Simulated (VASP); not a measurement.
# HfC (Pmm2) in VASP: further runs

Aim: see how the results for HfC move with the level of theory and the settings. Levels: PBE, r2SCANh, r2SCAN50. Tasks: single point.

All numbers are computed with VASP 6.6.1; they aren't measurements. Logs are shortened: lines on timing, memory, paths and dates and some standing lists are left out, and cuts for length are marked.

### 1 The cell of the first run

It takes space group Pmm2 (No. 25, orthorhombic). The conventional cell has a = 2.439 Å, b = 4.695 Å, c = 2.562 Å, α = 90.00°, β = 90.00°, γ = 90.00°. Within 3.2 Å of Hf (site symmetry mm2) lie 4 C at 2.43 to 3.03 Å and 4 Hf at 2.44 to 2.56 Å. Within 3.2 Å of C (site symmetry mm2) lie 4 Hf at 2.43 to 3.03 Å and 4 C at 2.44 to 2.56 Å.

### 2 Single point, PBE

Contents of INCAR:

```
SYSTEM = HfC
PREC     = Accurate       ! precision mode
ENCUT    = 600            ! plane-wave cutoff, eV
EDIFF    = 1E-6           ! SCF threshold, eV
ISMEAR   = 0              ! smearing method
SIGMA    = 0.020999999999999998 ! smearing width, eV
LREAL    = .FALSE.        ! projectors in reciprocal space
LASPH    = .TRUE.         ! aspherical terms in the spheres
NELM     = 120            ! most SCF steps
ALGO     = Normal         ! electronic algorithm
ISIF     = 2              ! what is computed and relaxed
LWAVE    = .FALSE.        ! write WAVECAR
LCHARG   = .TRUE.         ! write CHGCAR
GGA      = PE             ! functional
LELF     = .TRUE.         ! ELF
LVHAR    = .TRUE.       
NBANDS   = 14             ! bands
GGA_COMPAT= .FALSE.
```

Contents of KPOINTS:

```
regular mesh
0
G
  11 6 10
  0 0 0
```

Contents of POSCAR:

```
HfC
1.0
    2.4394258800      0.0000000000      0.0000000000
    0.0000000000      4.6949966100      0.0000000000
    0.0000000000      0.0000000000      2.5622747300
Hf C
1 1
Direct
    0.0000000000      0.0000000000      0.0000000000
    0.0000000000      0.5000000000      0.7500000000
```

Potentials or basis: VASP PAW PBE potentials, release 64 (Hf_pv, C).

The run is started by

```console
cat potpaw_PBE.64/Hf_pv/POTCAR potpaw_PBE.64/C/POTCAR > POTCAR
mpirun -np 1 vasp_std > vasp.out
```

OUTCAR:

```text
SYSTEM = HfC
   PREC = Accurate
   ENCUT = 600
   EDIFF = 1E-6
   ISMEAR = 0
   LREAL = .FALSE.
   LASPH = .TRUE.
   NELM = 120
   ISIF = 2
   GGA = PE

 ion  position               nearest neighbor table
   1  0.000  0.000  0.000-   2 2.43   2 2.43
   2  0.000  0.500  0.750-   1 2.43   1 2.43

  LATTYP: Found a simple orthorhombic cell.
 ALAT       =     2.4394258800
 B/A-ratio  =     1.0503597387
 C/A-ratio  =     1.9246317949

  Lattice vectors:

 A1 = (  -2.4394258800,   0.0000000000,   0.0000000000)
 A2 = (   0.0000000000,   0.0000000000,   2.5622747300)
 A3 = (   0.0000000000,   4.6949966100,   0.0000000000)

Analysis of symmetry for initial positions (statically):
=====================================================================
 Subroutine PRICEL returns:
 Original cell was already a primitive cell.

 Routine SETGRP: Setting up the symmetry group for a
 simple orthorhombic supercell.

 Subroutine GETGRP returns: Found  4 space group operations
 (whereof  4 operations were pure point group operations)
 out of a pool of  8 trial point group operations.

The static configuration has the point symmetry C_2v.

Analysis of symmetry for dynamics (positions and initial velocities):
=====================================================================
 Subroutine PRICEL returns:
 Original cell was already a primitive cell.

 Routine SETGRP: Setting up the symmetry group for a
 simple orthorhombic supercell.

 Subroutine GETGRP returns: Found  4 space group operations
 (whereof  4 operations were pure point group operations)
 out of a pool of  8 trial point group operations.

The dynamic configuration has the point symmetry C_2v.

 Subroutine INISYM returns: Found  4 space group operations
 (whereof  4 operations are pure point group operations),
 and found     1 'primitive' translations

----------------------------------------------------------------------------------------

                                     Primitive cell

  volume of cell :      29.3460

  direct lattice vectors                    reciprocal lattice vectors
     2.439425880  0.000000000  0.000000000     0.409932521  0.000000000  0.000000000
     0.000000000  4.694996610  0.000000000     0.000000000  0.212992699  0.000000000
     0.000000000  0.000000000  2.562274730     0.000000000  0.000000000  0.390278212

  length of vectors
     2.439425880  4.694996610  2.562274730     0.409932521  0.212992699  0.390278212

  position of ions in fractional coordinates (direct lattice)
     0.000000000  0.000000000  0.000000000
     0.000000000  0.500000000  0.750000000

  ion indices of the primitive-cell ions
   primitive index   ion index
                 1           1
                 2           2

----------------------------------------------------------------------------------------

 KPOINTS: regular mesh

Automatic generation of k-mesh.
 Grid dimensions read from file:
 generate k-points for:   11    6   10

 Generating k-lattice:

  Cartesian coordinates                     Fractional coordinates (reciprocal lattice)
     0.037266593  0.000000000  0.000000000     0.090909091  0.000000000  0.000000000
     0.000000000  0.035498783  0.000000000     0.000000000  0.166666667  0.000000000
     0.000000000  0.000000000  0.039027821     0.000000000  0.000000000  0.100000000

  Length of vectors
     0.037266593  0.035498783  0.039027821

  Shift w.r.t. Gamma in fractional coordinates (k-lattice)
     0.000000000  0.000000000  0.000000000

 Subroutine IBZKPT returns following result:
 ===========================================

 Found    144 irreducible k-points:

 Following reciprocal coordinates:
            Coordinates               Weight
  0.000000  0.000000  0.000000      1.000000
  0.090909  0.000000  0.000000      2.000000
  0.181818  0.000000  0.000000      2.000000
  0.272727  0.000000  0.000000      2.000000
  0.363636  0.000000  0.000000      2.000000
  0.454545  0.000000  0.000000      2.000000
[... 16 lines left out ...]
  0.363636  0.500000  0.000000      2.000000
  0.454545  0.500000  0.000000      2.000000
 [... further k-points ...]
   k-points           NKPTS =    144   k-points in BZ     NKDIM =    144   number of bands    NBANDS=     14
   number of dos      NEDOS =    301   number of ions     NIONS =      2
   total plane-waves  NPLWV =  16000
   dimension x,y,z NGX =    20 NGY =   40 NGZ =   20
   dimension x,y,z NGXF=    40 NGYF=   80 NGZF=   40
   ions per type =               1   1
   NGX,Y,Z   is equivalent  to a cutoff of  13.63, 14.16, 12.98 a.u.
   NGXF,Y,Z  is equivalent  to a cutoff of  27.26, 28.33, 25.95 a.u.
 SYSTEM =  HfC
   PREC   = accura    normal or accurate (medium, high low for compatibility)
   ISTART =      0    job   : 0-new  1-cont  2-samecut
   ICHARG =      2    charge: 1-file 2-atom 10-const
   ISPIN  =      1    spin polarized calculation?
   LNONCOLLINEAR =      F non collinear calculations
   LSORBIT =      F    spin-orbit coupling
   LASPH  =      T    aspherical Exc in radial PAW
   ENCUT  =  600.0 eV  44.10 Ry    6.64 a.u.   4.87  9.38  5.12*2*pi/ulx,y,z
   NELM   =    120;   NELMIN=  2; NELMDL= -5     # of ELM steps
   EDIFF  = 0.1E-05   stopping-criterion for ELM
   LREAL  =      F    real-space projection
   EDIFFG = 0.1E-04   stopping-criterion for IOM
   NSW    =      0    number of steps for IOM
   IBRION =     -1    ionic relax: 0-MD 1-quasi-New 2-CG
   NFREE  =      0    steps in history (QN), initial steepest desc. (CG)
   ISIF   =      2    stress and relaxation
   ISYM   =      2    0-nonsym 1-usesym 2-fastsym
   POTIM  = 0.5000    time-step for ionic-motion
   TEBEG  =    0.0;   TEEND  =   0.0 temperature during run
   PSTRESS=    0.0 pullay stress
   NELECT =      14.0000    total number of electrons
   NUPDOWN=      -1.0000    fix difference up-down
   EMIN   =  10.00;   EMAX   =-10.00  energy-range for DOS
   EFERMI =   0.00;   METHOD = LEGACY
   ISMEAR =     0;   SIGMA  =   0.02  broadening in eV -4-tet -1-fermi 0-gaus
   EFERMI_NEDOS =   21; number of points for ismear=-14 and -15
   IALGO  =     38    algorithm
   IMIX   =      4    mixing-type and parameters
     AMIX     =   0.40;   BMIX     =  1.00
     AMIX_MAG =   1.60;   BMIX_MAG =  1.00
  volume/ion in A,a.u.               =      14.67        99.02
  Fermi-wavevector in a.u.,A,eV,Ry     =   1.279189  2.417316 22.263539  1.636324
  Thomas-Fermi vector in A             =   2.411689
   LORBIT       =      0    0 simple, 1 ext, 2 COOP (PROOUT), +10 PAW based schemes
   GGA     = PE    functional components
   LHFCALC =     F    Hartree Fock is set to
   AEXX    =    0.0000 exact exchange contribution
   IVDW    =     0    specifies the selected vdW correction
   LEPSILON=     F    determine dielectric tensor
   LRPA    =     F    only Hartree local field effects (RPA)
 non-spin polarized calculation
 Gauss-broadening in eV      SIGMA  =   0.02
  energy-cutoff  :      600.00
  volume of cell :       29.35
 maximum number of plane-waves:       996
 NGX is ok and might be reduce to    20

 number of electron      14.0000002 magnetization

 Free energy of the ion-electron system (eV)
  ---------------------------------------------------
  ext. energy  EPLUGINS =         0.00000000
  ---------------------------------------------------
  free energy    TOTEN  =       -14.10938774 eV

  energy without entropy =      -14.10882197  energy(sigma->0) =      -14.10910486

 E-fermi :   4.5304     XC(G=0): -11.4834

 val. band max:        4.5236251667   @ k =   0.4545   0.3333   0.5000
 cond. band min:       4.5312952615   @ k =   0.1818   0.3333   0.1000
 fundamental gap:      0.0076700948
 Fermi energy:         4.5303802182

 k-point     1 :       0.0000    0.0000    0.0000
  band No.  band energies     occupation
      1     -25.6978      2.00000
      2     -24.3809      2.00000
      3     -23.9352      2.00000
      4      -7.2718      2.00000
      5       0.1270      2.00000
      6       1.9952      2.00000
      7       2.1749      2.00000
      8       7.6107      0.00000
      9       8.9483      0.00000
     10       9.5963      0.00000
     11      10.7834      0.00000
     12      12.0560      0.00000
     13      14.9791      0.00000
     14      15.0849      0.00000

 k-point     2 :       0.0909    0.0000    0.0000
  band No.  band energies     occupation
      1     -25.6576      2.00000
      2     -24.3497      2.00000
      3     -24.2922      2.00000
      4      -7.1044      2.00000
      5       0.5537      2.00000
      6       2.0762      2.00000
      7       2.6682      2.00000
      8       7.6928      0.00000
      9       8.2468      0.00000
     10       9.7086      0.00000
     11      10.1317      0.00000
     12      11.2956      0.00000
     13      14.1343      0.00000
     14      16.1698      0.00000

 k-point     3 :       0.1818    0.0000    0.0000
  band No.  band energies     occupation
      1     -25.5482      2.00000
      2     -25.1806      2.00000
      3     -24.2651      2.00000
      4      -6.6218      2.00000
      5       1.3571      2.00000
      6       2.2908      2.00000
      7       4.2260      2.00000
      8       6.6920      0.00000
      9       7.9735      0.00000
     10       8.0006      0.00000
     11      10.0242      0.00000
     12      11.4301      0.00000
     13      12.2469      0.00000
     14      17.6327      0.00000
[... 324 lines left out ...]
 k-point    23 :       0.3636    0.5000    0.0000
  band No.  band energies     occupation
      1     -27.0929      2.00000
      2     -25.2724      2.00000
      3     -24.0459      2.00000
      4      -4.3376      2.00000
      5       1.1360      2.00000
      6       1.1830      2.00000
      7       3.6314      2.00000
      8       6.2646      0.00000
      9       8.2696      0.00000
     10       8.7718      0.00000
     11       9.0440      0.00000
     12      11.9083      0.00000
     13      14.2964      0.00000
     14      17.9659      0.00000

 k-point    24 :       0.4545    0.5000    0.0000
  band No.  band energies     occupation
      1     -27.5766      2.00000
      2     -25.1868      2.00000
      3     -23.9817      2.00000
      4      -3.4954      2.00000
      5      -0.1889      2.00000
      6       1.7992      2.00000
      7       4.0103      2.00000
      8       5.5579      0.00000
      9       8.2567      0.00000
     10       8.3618      0.00000
     11       8.9593      0.00000
     12      12.1820      0.00000
     13      14.8232      0.00000
     14      17.7088      0.00000

 [... further k-points ...]

------------------------ aborting loop because EDIFF is reached ----------------------------------------

  FORCE on cell =-STRESS in cart. coord.  units (eV):
  Direction    XX          YY          ZZ          XY          YZ          ZX
  --------------------------------------------------------------------------------------
  -------------------------------------------------------------------------------------
  Total       10.0743541     -9.2481803      4.9886981      0.0000000      0.0000000      0.0000000
  in kB      550.0208956   -504.9149909    272.3636878      0.0000000      0.0000000      0.0000000
  external PRESSURE =     105.8231975 kB  Pullay stress =       0.0000000 kB

 VOLUME and BASIS-vectors are now :
 -----------------------------------------------------------------------------
  energy-cutoff  :      600.00
  volume of cell :       29.35
      direct lattice vectors                 reciprocal lattice vectors
     2.439425880  0.000000000  0.000000000     0.409932521  0.000000000  0.000000000
     0.000000000  4.694996610  0.000000000     0.000000000  0.212992699  0.000000000
     0.000000000  0.000000000  2.562274730     0.000000000  0.000000000  0.390278212

 POSITION                                       TOTAL-FORCE (eV/Angst)
 -----------------------------------------------------------------------------------
      0.00000      0.00000      0.00000         0.000000      0.000000      0.126599
      0.00000      2.34750      1.92171         0.000000      0.000000     -0.126599
 -----------------------------------------------------------------------------------
    total drift:                                0.000000     -0.000000      0.000247

  FREE ENERGIE OF THE ION-ELECTRON SYSTEM (eV)
  ---------------------------------------------------
  free  energy   TOTEN  =       -14.1093877431 eV

  energy  without entropy=      -14.1088219698  energy(sigma->0) =      -14.10910486
```

Run time: 33 s. Hardware: 1 thread of Intel Xeon 8481C, shared host; peak memory 0.21 GiB.

What came out:

* Free energy: -14.1094 eV
* Pressure: 10.6 GPa
* Largest force: 0.127 eV/Å
* Band gap on the k mesh: zero (bands 7 and 8 overlap by 1.67 eV)

Forces on the atoms (eV/Å):
```
Hf   0.000  0.000  0.127
C    0.000  0.000 -0.127
```

Caveat: the stress differs along the axes, from -50 to 55 GPa; spin-orbit coupling is left out, which moves the levels of the heavy elements.

### 3 Single point, PBE

Contents of INCAR:

```
SYSTEM = HfC
PREC = Accurate
ENCUT = 600
EDIFF = 1E-6
ISMEAR = 0
SIGMA = 0.013000000000000001
LREAL = .FALSE.
LASPH = .TRUE.
NELM = 120
ALGO = Normal
ISIF = 2
LWAVE = .FALSE.
LCHARG = .FALSE.
GGA = PE
NBANDS = 14
GGA_COMPAT = .FALSE.
```

KPOINTS is that of step 2.

POSCAR is that of step 2.

Potentials or basis: VASP PAW PBE potentials, release 64 (Hf_pv, C).

The run is started by

```console
cat potpaw_PBE.64/Hf_pv/POTCAR potpaw_PBE.64/C/POTCAR > POTCAR
mpirun -np 1 vasp_std > vasp.out
```

It took 69 s on 1 thread of Intel Xeon 8481C, shared host; peak memory 0.21 GiB.

Results (log left out):

```yaml
Free_energy: -14.1092 eV
Pressure: 10.5 GPa
Largest_force: 0.126 eV/Å
Band_gap_on_the_k_mesh: zero (bands 7 and 8 overlap by 1.67 eV)
```

Forces on the atoms (eV/Å):
```
Hf   0.000  0.000  0.126
C    0.000  0.000 -0.126
```

Stress tensor (GPa, compression positive):
```
 54.88   0.00   0.00
  0.00 -50.58   0.00
  0.00   0.00  27.25
```

Levels at points of the mesh, in eV from the Fermi level:
| k point | band 4 | band 5 | band 6 | band 7 | band 8 | band 9 | band 10 | band 11 |
| --- | --- | --- | --- | --- | --- | --- | --- | --- |
| (0.00, 0.00, 0.00) | -11.80 | -4.40 | -2.53 | -2.35 | 3.08 | 4.42 | 5.07 | 6.26 |
| (0.00, 0.50, 0.00) | -10.99 | -6.18 | -2.88 | -2.22 | 3.34 | 4.00 | 6.04 | 7.66 |
| (0.00, 0.00, 0.50) | -8.97 | -4.17 | -3.43 | -1.63 | 2.51 | 4.81 | 5.27 | 5.83 |
| (0.00, 0.50, 0.50) | -8.85 | -4.20 | -2.46 | -1.49 | 1.02 | 2.87 | 4.95 | 5.43 |

Caveat: the stress differs along the axes, from -51 to 55 GPa; spin-orbit coupling is left out, which moves the levels of the heavy elements.

### 4 Single point, PBE

Contents of INCAR:

```
PREC = Accurate
ENCUT = 600
EDIFF = 1E-6
ISMEAR = 0
SIGMA = 0.016
LREAL = F
LASPH = T
NELM = 120
ALGO = Normal
ISIF = 2
LWAVE = F
LCHARG = T
GGA = PE
LELF = T
LVHAR = T
NBANDS = 14
GGA_COMPAT = F
```

Contents of KPOINTS:

```
regular mesh
0
Gamma
  11 6 10
```

POSCAR is that of step 3.

The run is started by

```console
cat potpaw_PBE.64/Hf_pv/POTCAR potpaw_PBE.64/C/POTCAR > POTCAR
mpirun -np 1 vasp_std > vasp.out
```

It took 76 s on 1 thread of Intel Xeon 8481C, shared host; peak memory 0.2 GiB.

Results (log left out):

```yaml
Free_energy: -14.1093 eV
Pressure: 10.5 GPa
Largest_force: 0.126 eV/Å
Band_gap_on_the_k_mesh: zero (bands 7 and 8 overlap by 1.67 eV)
```

Forces on the atoms (eV/Å):
```
Hf   0.000  0.000  0.126
C    0.000  0.000 -0.126
```

Stress tensor (GPa, compression positive):
```
 54.95   0.00   0.00
  0.00 -50.62   0.00
  0.00   0.00  27.26
```

Levels at points of the mesh, in eV from the Fermi level:
```tsv
k point	band 4	band 5	band 6	band 7	band 8	band 9	band 10	band 11
(0.00, 0.00, 0.00)	-11.80	-4.40	-2.53	-2.35	3.08	4.42	5.07	6.25
(0.00, 0.50, 0.00)	-11.00	-6.18	-2.88	-2.22	3.34	4.00	6.04	7.66
(0.00, 0.00, 0.50)	-8.97	-4.17	-3.43	-1.63	2.50	4.81	5.27	5.83
(0.00, 0.50, 0.50)	-8.85	-4.20	-2.46	-1.49	1.02	2.87	4.95	5.43
```

Caveat: the stress differs along the axes, from -51 to 55 GPa; spin-orbit coupling is left out, which moves the levels of the heavy elements.

(Continued in part 2 of 2.)

The gap in the log of VASP goes by the Fermi energy; the results here count the filled bands.